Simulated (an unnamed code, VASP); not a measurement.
# One calculation of Li2CaO2, two programs

The input INCAR:

```
PREC     = Accurate       # precision mode
ENCUT    = 520            # plane-wave cutoff, eV
EDIFF    = 1E-6           # SCF threshold, eV
ISMEAR   = 0              # smearing method
SIGMA    = 0.1            # smearing width, eV
LREAL    = F              # projectors in reciprocal space
LASPH    = T              # aspherical terms in the spheres
NELM     = 100            # most SCF steps
ALGO     = Normal         # electronic algorithm
ISIF     = 2              # what is computed and relaxed
LWAVE    = F              # write WAVECAR
LCHARG   = F              # write CHGCAR
GGA      = PE             # functional
NBANDS   = 22             # bands
```

The input KPOINTS:

```
Automatic mesh
0
Gamma
  6 6 2
```

File POSCAR:

```
Li2CaO2
1.0
    3.8862865700      0.0000000000      0.0000000000
   -1.9431432800      3.3656228900      0.0000000000
    0.0000000000      0.0000000000      8.1277130200
Li Ca O
2 1 2
Direct
    0.3333333300      0.6666666700      0.8393627200
    0.6666666700      0.3333333300      0.1606372800
    0.0000000000      0.0000000000      0.5000000000
    0.3333333300      0.6666666700      0.2819426600
    0.6666666700      0.3333333300      0.7180573400
```

Input for the unnamed code:

```yaml
crystal:
  lattice:
    - [3.88628657, 0.0, 0.0]
    - [-1.94314328, 3.36562289, 0.0]
    - [0.0, 0.0, 8.12771302]
  atoms:
    - { symbol: Li, position: [0.33333333, 0.66666667, 0.83936272] }
    - { symbol: Li, position: [0.66666667, 0.33333333, 0.16063728] }
    - { symbol: Ca, position: [0.0, 0.0, 0.5] }
    - { symbol: O, position: [0.33333333, 0.66666667, 0.28194266] }
    - { symbol: O, position: [0.66666667, 0.33333333, 0.71805734] }
basis:
  ecutwfc: 420
kpoints:
  mp_grid: { grid: [6, 6, 2] }
hamiltonian:
  xc: pbe
scf:
  occupations: { method: gaussian, width: 0.1 }
  lower_state_search: "off"
output:
  forces: true
  stress: true
  eigenvalues: true
```

Alike in both runs: task single point; functional PBE; k mesh 6 × 6 × 2; occupations gaussian, width 0.1 eV; no spin polarisation.

|  | VASP | unnamed code |
| --- | --- | --- |
| version | VASP 6.6.1 | unnamed code |
| potentials or method | VASP PAW PBE potentials, release 64 (Li_sv, Ca_sv, O) | scalar-relativistic, plane waves, PAW |
| plane-wave cutoff (eV) | 520 | 420 |
| valence electrons in the cell | 28 | 28 |

The unnamed code gave:

- gap on the k mesh at the Fermi level (eV): 0.91
- least direct gap on the mesh (eV): 0.91
- rms of the force components (eV/Å): 0.488

Task: What did VASP give for the same quantities?

Result: gap on the k mesh at the Fermi level (eV): 0.92; least direct gap on the mesh (eV): 0.92; rms of the force components (eV/Å): 0.486.

Atom by atom the forces differ by 0.003 eV/Å (rms over components). With one functional, cell and mesh, what is left measures potentials, basis and numerics.

Noted on VASP's run: the cutoff is under 1.25 times that of the potentials, so the pressure is a little rough.

How long it took:

- unnamed code: 1.8 s of wall time on 1 thread of an Arm Neoverse V2, started by `dft run input.yaml --threads 1 --pin off --max-ram 2048MiB --backend cpu --events-out ev --progress --plain --runs-dir out`.

Each time is that of a single run on a host shared with other jobs, which can slow it. A run may also have computed things that aren't shown. The unnamed code was a development build. These times show the scale of the cost.
